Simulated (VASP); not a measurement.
Crystal: ZrTi2B3.

```
Zr Ti B
1.0
     3.23311    0.00000    0.00000
     0.00000    3.23311    0.00000
     0.00000    0.00000    6.96311
Zr Ti B
1 2 3
Cartesian
  1.6166 1.6166 0.0000
  0.0000 0.0000 1.0042
  0.0000 0.0000 5.9589
  0.0000 0.0000 3.4816
  0.0000 1.6166 3.4816
  1.6166 0.0000 3.4816
```

The cell was generated, and may not be a known phase.

```yaml
Program: VASP 6.6.1
Task: relaxation of cell and atoms
Functional: PBE
Potentials_or_basis: VASP PAW PBE potentials, release 64 (Zr_sv, Ti_sv, B)
Cutoff: 500 eV
k_mesh: 5 × 5 × 3
Occupations: gaussian, width 0.2 eV
Spin: no spin polarisation
```

At the start: pressure 27.2 GPa; volume 12.13 Å³/atom.

Question: How do energy, volume and symmetry change on relaxing?

Answer: Over 13 steps the energy falls by 923.9 meV/atom and the volume is 14.09 Å³/atom (+16.1 %); space group P4/mmm (No. 123, to 0.1 Å) before and after.

The path:
```csv
step,energy change (eV),largest force (eV/Å),pressure (GPa),volume (Å³)
1,0.0000,8.3442,27.24,72.79
2,-3.6502,1.0835,-13.81,96.70
3,-3.8206,1.8638,-9.54,91.52
4,-3.8212,1.9389,-9.09,91.07
5,-4.5914,0.8640,-1.74,83.33
6,-4.6865,0.2474,3.05,80.39
7,-5.0201,0.5592,2.73,81.09
8,-5.4522,0.3566,4.65,81.87
9,-5.4855,0.4671,3.61,81.85
10,-5.4902,0.4287,3.91,81.87
11,-5.4763,0.1383,-5.13,88.48
12,-5.5343,0.2676,-0.61,84.87
13,-5.5432,0.0230,0.05,84.52
```

Final structure:
```
CELL_PARAMETERS angstrom
3.15419 0.00000 0.00000
0.00000 3.15419 0.00000
0.00000 0.00000 8.49491
ATOMIC_POSITIONS crystal
Zr 0.50000 0.50000 0.00000
Ti 0.00000 0.00000 0.24703
Ti 0.00000 0.00000 0.75297
B 0.00000 0.00000 0.50000
B 0.00000 0.50000 0.50000
B 0.50000 0.00000 0.50000
```

Caveat: the k points lie up to 0.40 Å⁻¹ apart in the final cell, too coarse for converged energies and pressures of a metal; the volume moved by over 15 % at a fixed basis, so the end points are rough; an odd number of electrons without spin polarisation forces a metal; a magnetic or distorted state may lie lower.

Cost: the PBE cell relaxation behind this (6 atoms in its input) took 4.2 min on one MPI rank of Intel Xeon 8481C. Launch command: `mpirun -np 1 vasp_std > vasp.out`. The host was shared with other jobs, which can slow a run.
